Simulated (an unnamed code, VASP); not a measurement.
Two plane-wave programs on Li2O

```
CELL_PARAMETERS angstrom
0.00000 3.01911 3.01911
3.01911 0.00000 3.01911
3.01911 3.01911 0.00000
ATOMIC_POSITIONS crystal
Li 0.12500 0.12500 0.12500
Li 0.62500 0.12500 0.12500
Li 0.12500 0.12500 0.62500
Li 0.12500 0.62500 0.12500
O 0.50000 0.50000 0.50000
O 0.75000 0.75000 0.75000
```

Change from the starting cell: species swapped into the TmRh2 type (Fd-3m, No. 227).

Alike in both runs: functional PBE; k mesh 3 × 3 × 3; occupations gaussian, width 0.15 eV; no spin polarisation.

The unnamed code relaxed the structure, and its values are those at the end. VASP's run is a single point on that final structure, the one shown.

|  | VASP | unnamed code |
| --- | --- | --- |
| version | VASP 6.6.1 | unnamed code |
| potentials or method | VASP PAW PBE potentials, release 64 (Li_sv, O), cutoff 750 eV | scalar-relativistic, plane waves, PAW |
| valence electrons in the cell | 24 | 24 |

```tsv
	VASP	unnamed code	unnamed code less VASP
gap on the k mesh at the Fermi level (eV)	0.56	0.56	0.000
least direct gap on the mesh (eV)	1.15	1.15	-0.006
pressure (GPa)	-0.9	-0.4	+0.42
```

With one functional, cell and mesh, what is left measures potentials, basis and numerics.

The k mesh is coarse, so the values compare programs but aren't converged.

Cost of the runs:

- unnamed code: 2.2 s of wall time on 1 thread of an Arm Neoverse V2, started by `dft run input.yaml --threads 1 --pin off --max-ram 2560MiB --backend cpu --events-out ev --progress --plain --runs-dir out`.

Each run was timed once on a shared host, so it is rough. The unnamed code's time covers its whole relaxation, of 5 steps. The unnamed code was a development build. These times show the scale of the cost.
